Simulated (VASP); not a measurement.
# BAs (F-43m) in VASP: G0W0 quasiparticle levels with PBE

Aim: the G0W0 quasiparticle levels of BAs with PBE.

Program: VASP 6.6.1. These are calculated values, not measurements. Logs are shortened: lines on timing, memory, paths and dates and some standing lists are left out, and cuts for length are marked.

## (1) The cell of the first run

Symmetry: F-43m, No. 216, cubic system. Conventional cell: a = 4.784 Å, b = 4.784 Å, c = 4.784 Å, α = 90.00°, β = 90.00°, γ = 90.00°. B (site symmetry -43m) has 4 As at 2.07 Å within 2.7 Å. Within 2.7 Å of As (site symmetry -43m) lie 4 B at 2.07 Å.

## (2) G0W0 quasiparticle levels, PBE

POSCAR reads:

```
BAs
1.0
    0.0000000000      2.3918676041      2.3918676041
    2.3918676041      0.0000000000      2.3918676041
    2.3918676041      2.3918676041      0.0000000000
B As
1 1
Direct
    0.0000000000      0.0000000000      0.0000000000
    0.2500000000      0.2500000000      0.2500000000
```

INCAR.step1 reads:

```
PREC = Accurate
ENCUT = 500
EDIFF = 1E-8
ISMEAR = 0
SIGMA = 0.01
LREAL = False
LASPH = True
NELM = 100
ALGO = Normal
LWAVE = True
LCHARG = False
GGA = PE
```

INCAR.step2 reads:

```
PREC = Accurate
ENCUT = 500
EDIFF = 1E-8
ISMEAR = 0
SIGMA = 0.01
LREAL = False
LASPH = True
NELM = 1
ALGO = Exact
LWAVE = True
LCHARG = False
GGA = PE
NBANDS = 118
LOPTICS = True
ISTART = 1
```

INCAR.step3 reads:

```
PREC = Accurate
ENCUT = 500
EDIFF = 1E-8
ISMEAR = 0
SIGMA = 0.01
LREAL = False
LASPH = True
ALGO = EVGW0
LWAVE = False
LCHARG = False
GGA = PE
NELMGW = 1
NBANDS = 118
ENCUTGW = 150.0
NOMEGA = 96
PRECFOCK = Fast
ISTART = 1
NBANDSGW = 12
OMEGAMAX = 30
```

KPOINTS reads:

```
regular mesh
0
Gamma
  6 6 6
```

Potentials or basis: VASP PAW PBE potentials, release 64 (B_GW, As_GW).

The run is started by

```
$ cat potpaw_PBE.64/B_GW/POTCAR potpaw_PBE.64/As_GW/POTCAR > POTCAR
$ cp INCAR.step1 INCAR
$ mpirun -np 1 vasp_std > vasp.out
$ cp INCAR.step2 INCAR
$ mpirun -np 1 vasp_std > vasp.out
$ cp INCAR.step3 INCAR
$ mpirun -np 1 vasp_std > vasp.out
```

OUTCAR:

```text
PREC = Accurate
   ENCUT = 500
   EDIFF = 1E-8
   ISMEAR = 0
   LREAL = False
   LASPH = True
   GGA = PE
   NELMGW = 1
   ENCUTGW = 150.0
   PRECFOCK = Fast
   ISTART = 1

 ion  position               nearest neighbor table
   1  0.000  0.000  0.000-   2 2.07   2 2.07   2 2.07   2 2.07
   2  0.250  0.250  0.250-   1 2.07   1 2.07   1 2.07   1 2.07

  LATTYP: Found a face centered cubic cell.
 ALAT       =     4.7837352082

  Lattice vectors:

 A1 = (   0.0000000000,   2.3918676041,   2.3918676041)
 A2 = (   2.3918676041,   0.0000000000,   2.3918676041)
 A3 = (   2.3918676041,   2.3918676041,   0.0000000000)

Analysis of symmetry for initial positions (statically):
=====================================================================
 Subroutine PRICEL returns:
 Original cell was already a primitive cell.

 Routine SETGRP: Setting up the symmetry group for a
 face centered cubic supercell.

 Subroutine GETGRP returns: Found 24 space group operations
 (whereof 24 operations were pure point group operations)
 out of a pool of 48 trial point group operations.

The static configuration has the point symmetry T_d .

Analysis of symmetry for dynamics (positions and initial velocities):
=====================================================================
 Subroutine PRICEL returns:
 Original cell was already a primitive cell.

 Routine SETGRP: Setting up the symmetry group for a
 face centered cubic supercell.

 Subroutine GETGRP returns: Found 24 space group operations
 (whereof 24 operations were pure point group operations)
 out of a pool of 48 trial point group operations.

The dynamic configuration has the point symmetry T_d .

 Subroutine INISYM returns: Found 24 space group operations
 (whereof 24 operations are pure point group operations),
 and found     1 'primitive' translations

----------------------------------------------------------------------------------------

                                     Primitive cell

  volume of cell :      27.3679

  direct lattice vectors                    reciprocal lattice vectors
     0.000000000  2.391867604  2.391867604    -0.209041671  0.209041671  0.209041671
     2.391867604  0.000000000  2.391867604     0.209041671 -0.209041671  0.209041671
     2.391867604  2.391867604  0.000000000     0.209041671  0.209041671 -0.209041671

  length of vectors
     3.382611605  3.382611605  3.382611605     0.362070795  0.362070795  0.362070795

  position of ions in fractional coordinates (direct lattice)
     0.000000000  0.000000000  0.000000000
     0.250000000  0.250000000  0.250000000

  ion indices of the primitive-cell ions
   primitive index   ion index
                 1           1
                 2           2

----------------------------------------------------------------------------------------

 KPOINTS: regular mesh

Automatic generation of k-mesh.
 Grid dimensions read from file:
 generate k-points for:    6    6    6

 Generating k-lattice:

  Cartesian coordinates                     Fractional coordinates (reciprocal lattice)
    -0.034840278  0.034840278  0.034840278     0.166666667  0.000000000  0.000000000
     0.034840278 -0.034840278  0.034840278     0.000000000  0.166666667  0.000000000
     0.034840278  0.034840278 -0.034840278     0.000000000  0.000000000  0.166666667

  Length of vectors
     0.060345132  0.060345132  0.060345132

  Shift w.r.t. Gamma in fractional coordinates (k-lattice)
     0.000000000  0.000000000  0.000000000

 Subroutine IBZKPT returns following result:
 ===========================================

 Found     16 irreducible k-points:

 Following reciprocal coordinates:
            Coordinates               Weight
  0.000000  0.000000  0.000000      1.000000
  0.166667  0.000000  0.000000      8.000000
  0.333333  0.000000  0.000000      8.000000
  0.500000  0.000000  0.000000      4.000000
  0.166667  0.166667  0.000000      6.000000
  0.333333  0.166667  0.000000     24.000000
[... 8 lines left out ...]
 -0.333333  0.333333  0.166667     24.000000
 -0.333333  0.500000  0.166667     12.000000
   k-points           NKPTS =     16   k-points in BZ     NKDIM =    216   number of bands    NBANDS=    118
   number of dos      NEDOS =    301   number of ions     NIONS =      2
   total plane-waves  NPLWV =  21952
   dimension x,y,z NGX =    28 NGY =   28 NGZ =   28
   dimension x,y,z NGXF=    56 NGYF=   56 NGZF=   56
   ions per type =               1   1
   NGX,Y,Z   is equivalent  to a cutoff of  13.76, 13.76, 13.76 a.u.
   NGXF,Y,Z  is equivalent  to a cutoff of  27.52, 27.52, 27.52 a.u.
 SYSTEM =  unknown system
   PREC   = accura    normal or accurate (medium, high low for compatibility)
   ISTART =      1    job   : 0-new  1-cont  2-samecut
   ICHARG =      0    charge: 1-file 2-atom 10-const
   ISPIN  =      1    spin polarized calculation?
   LNONCOLLINEAR =      F non collinear calculations
   LSORBIT =      F    spin-orbit coupling
   LASPH  =      T    aspherical Exc in radial PAW
   ENCUT  =  500.0 eV  36.75 Ry    6.06 a.u.   6.17  6.17  6.17*2*pi/ulx,y,z
   NELM   =     60;   NELMIN=  2; NELMDL=  0     # of ELM steps
   EDIFF  = 0.1E-07   stopping-criterion for ELM
   LREAL  =      F    real-space projection
   EDIFFG = 0.1E-06   stopping-criterion for IOM
   NSW    =      0    number of steps for IOM
   IBRION =     -1    ionic relax: 0-MD 1-quasi-New 2-CG
   NFREE  =      0    steps in history (QN), initial steepest desc. (CG)
   ISIF   =      0    stress and relaxation
   ISYM   =      3    0-nonsym 1-usesym 2-fastsym
   POTIM  = 0.5000    time-step for ionic-motion
   TEBEG  =    0.0;   TEEND  =   0.0 temperature during run
   PSTRESS=    0.0 pullay stress
   NELECT =       8.0000    total number of electrons
   NUPDOWN=      -1.0000    fix difference up-down
   EMIN   =  10.00;   EMAX   =-10.00  energy-range for DOS
   EFERMI =   0.00;   METHOD = LEGACY
   ISMEAR =     0;   SIGMA  =   0.01  broadening in eV -4-tet -1-fermi 0-gaus
   EFERMI_NEDOS =   21; number of points for ismear=-14 and -15
   IALGO  =     38    algorithm
   IMIX   =      4    mixing-type and parameters
     AMIX     =   0.40;   BMIX     =  1.00
     AMIX_MAG =   1.60;   BMIX_MAG =  1.00
  volume/ion in A,a.u.               =      13.68        92.34
  Fermi-wavevector in a.u.,A,eV,Ry     =   1.086487  2.053162 16.061039  1.180453
  Thomas-Fermi vector in A             =   2.222624
   LORBIT       =      0    0 simple, 1 ext, 2 COOP (PROOUT), +10 PAW based schemes
   GGA     = PE    functional components
   LHFCALC =     T    Hartree Fock is set to
   PRECFOCK=fast      Normal, Fast or Accurate (Low or Medium for compatibility)
   ENCUT4O =  -1.0   cutoff for four orbital integrals eV
   NKREDX  =     1    reduce k-point grid by
   NKREDY  =     1    reduce k-point grid by
   NKREDZ  =     1    reduce k-point grid by
   AEXX    =    1.0000 exact exchange contribution
   HFSCREEN=    0.0000 screening length (either q_TF or 0.3 A-1)
   HFSCREENC=   0.0000 screening length for correlation (either q_TF or 0.3 A-1)
   ENCUTFOCK=  -1.0 apply spherical cutoff to Coloumb kernel
   IVDW    =     0    specifies the selected vdW correction
   LEPSILON=     F    determine dielectric tensor
   LRPA    =     F    only Hartree local field effects (RPA)
   LRPAFORCE           =     F    calculate RPA forces
   ENCUTGW             = 150.0    cutoff for response function in eV
   ENCUTGWSOFT         = 120.0    soft cutoff for Coulomb kernel in GW response function in eV
   ENCUTLF             =  -1.0    cutoff for local field effects
   NELMGW              =     1    number of iterations in solving QP/BSE equation
   NELMHF              =     1    number of iterations in the inner HF iteration
   NKREDLFX            =     1    NKREDLFY  =   1   NKREDLFZ  =   1
 non-spin polarized calculation
 Gauss-broadening in eV      SIGMA  =   0.01
  energy-cutoff  :      500.00
  volume of cell :       27.37
 maximum number of plane-waves:       725
 NGX is ok and might be reduce to    28
   NGX = 13   NGY = 13   NGZ = 13
 maximum number of plane-waves:       125

 QP shifts <psi_nk| G(iteration)W_0 |psi_nk>: iteration 1
 for sc-GW calculations column KS-energies equals QP-energies in previous step
 and V_xc(KS)=  KS-energies - (<T + V_ion + V_H > + <T+V_H+V_ion>^1  + <V_x>^1)

 k-point   1 :       0.0000    0.0000    0.0000
  band No.  KS-energies  QP-energies   sigma(KS)   V_xc(KS)     V^pw_x(r,r')   Z            occupation Imag(sigma)

      1      -9.2446      -9.9717     -12.6897     -11.6455     -19.5829       0.6963       2.0000       1.2182
      2       6.1230       5.6042     -13.2344     -12.5769     -13.9783       0.7891       2.0000       0.0343
      3       6.1230       5.6042     -13.2344     -12.5769     -13.9783       0.7891       2.0000       0.0343
      4       6.1230       5.6042     -13.2344     -12.5769     -13.9783       0.7891       2.0000       0.0343
      5       9.3911       9.6912     -10.9933     -11.3753      -6.7459       0.7859       0.0000      -0.0829
      6       9.3911       9.6912     -10.9933     -11.3753      -6.7459       0.7859       0.0000      -0.0829
      7       9.3911       9.6912     -10.9933     -11.3753      -6.7459       0.7859       0.0000      -0.0829
      8      10.7298      11.2833     -11.8815     -12.6097      -6.6783       0.7602       0.0000      -0.1164
      9      15.6710      15.6851      -8.9058      -8.9240      -3.1035       0.7801       0.0000      -0.2700
     10      19.0544      19.0903     -10.3489     -10.3950      -4.3811       0.7775       0.0000      -0.3622
     11      19.0544      19.0903     -10.3489     -10.3950      -4.3811       0.7775       0.0000      -0.3622
     12      20.4697      20.4823      -9.0085      -9.0248      -2.5217       0.7766       0.0000      -0.4973

 k-point   2 :       0.1667    0.0000    0.0000
  band No.  KS-energies  QP-energies   sigma(KS)   V_xc(KS)     V^pw_x(r,r')   Z            occupation Imag(sigma)
[... 225 lines left out ...]
      1      -4.9581      -5.4969     -13.0547     -12.3161     -18.2382       0.7296       2.0000       0.6285
      2      -2.0656      -2.8374     -13.0745     -11.9986     -17.4635       0.7174       2.0000       0.3639
      3       0.9908       0.2933     -12.2083     -11.2823     -14.7304       0.7532       2.0000       0.1175
      4       1.1860       0.4926     -12.2340     -11.3146     -14.6800       0.7541       2.0000       0.1123
      5       9.8919       9.9903     -10.4244     -10.5503      -5.7394       0.7825       0.0000      -0.0984
      6      10.0955      10.3543     -10.4465     -10.7768      -5.7063       0.7833       0.0000      -0.1006
      7      14.7373      15.0150     -11.1485     -11.5206      -4.9350       0.7463       0.0000      -0.2700
      8      14.9786      15.3137     -10.9186     -11.3627      -4.8140       0.7546       0.0000      -0.2690
      9      18.3928      18.6820     -11.3549     -11.7465      -4.1618       0.7383       0.0000      -0.5253
     10      21.7155      22.0028     -11.2911     -11.6723      -4.1481       0.7540       0.0000      -0.7715
     11      21.9220      21.9799     -10.3943     -10.4707      -3.3636       0.7590       0.0000      -0.6791
     12      24.8214      25.0685     -10.6230     -10.9506      -3.4469       0.7544       0.0000      -0.9460
```

Wall time 8.1 min (1 thread of Intel Xeon 8259CL, shared host); peak memory 0.56 GiB.

Results:

* Quasiparticle gap: 1.88 eV
* Least direct quasiparticle gap: 4.09 eV
* Band gap of the starting levels on the mesh: 1.27 eV
* Least direct gap of the starting levels on the mesh: 3.27 eV

Caveat: the k points lie up to 0.38 Å⁻¹ apart; bands, screening cutoff and mesh are small and nothing is extrapolated, so the quasiparticle values aren't converged.
